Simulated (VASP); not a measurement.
Set up this calculation in VASP 6.6.1, as the native input.

```yaml
Task: single point
Functional: r2SCAN
Potentials_or_basis: VASP PAW PBE potentials, release 64 (O)
Cutoff: 520 eV
k_mesh: 14 × 14 × 14
Occupations: gaussian, width 0.15 eV
Spin: no spin polarisation
Dipole_correction: no
Further_INCAR_settings: ALGO = Normal; EDIFF = 1e-06; NBANDS = 13
```

The system is O.

```
O
1.0
    -1.75886    1.77234   -0.02587
     1.77380    1.78728   -0.03837
     0.00362   -1.72281   -3.10782
O
2
Cartesian
  -0.0032 -0.3483 0.2767
  0.0106 2.1281 -0.3088
```

The input as run:

POSCAR

```
O
1.0
   -1.7588565741      1.7723380698     -0.0258687499
    1.7738012474      1.7872827430     -0.0383739458
    0.0036238994     -1.7228059328     -3.1078224958
O
2
Direct
   -0.1393141628     -0.1397436103     -0.0861454933
    0.6393141628      0.6397436103      0.0861454933
```

INCAR.step1

```
PREC = Accurate
ENCUT = 520
ISMEAR = 0
SIGMA = 0.15
LREAL = F
LASPH = T
NELM = 100
NBANDS = 13
GGA = PE
ALGO = Normal
EDIFF = 1E-4
LWAVE = T
LCHARG = F
```

INCAR.step2

```
PREC = Accurate
ENCUT = 520
EDIFF = 1E-6
ISMEAR = 0
SIGMA = 0.15
LREAL = F
LASPH = T
NELM = 100
ALGO = Normal
ISIF = 2
LWAVE = F
LCHARG = F
METAGGA = R2SCAN
LMIXTAU = T
NBANDS = 13
ISTART = 1
```

KPOINTS

```
regular mesh
0
Gamma
  14 14 14
```

Potentials or basis: VASP PAW PBE potentials, release 64 (O).

Command:

```bash
$ cat potpaw_PBE.64/O/POTCAR > POTCAR
$ cp INCAR.step1 INCAR
$ mpirun -np 1 vasp_std > vasp.out
$ cp INCAR.step2 INCAR
$ mpirun -np 1 vasp_std > vasp.out
```

Results of the run:

```json
{
  "Pressure": "26.5 GPa",
  "Largest force": "1.495 eV/Å",
  "Band gap on the k mesh": "zero (bands 6 and 7 overlap by 1.52 eV)"
}
```

Caveat: the standard files for N, O and F lose accuracy on very short bonds; spin is off for a triplet molecule; the stress differs along the axes, from 4 to 41 GPa; the PAW data sets were made with another functional, which shifts forces and pressure a little.

It took 11 min on 1 thread of AMD EPYC 7R13 (shared host), peak memory 0.35 GiB.
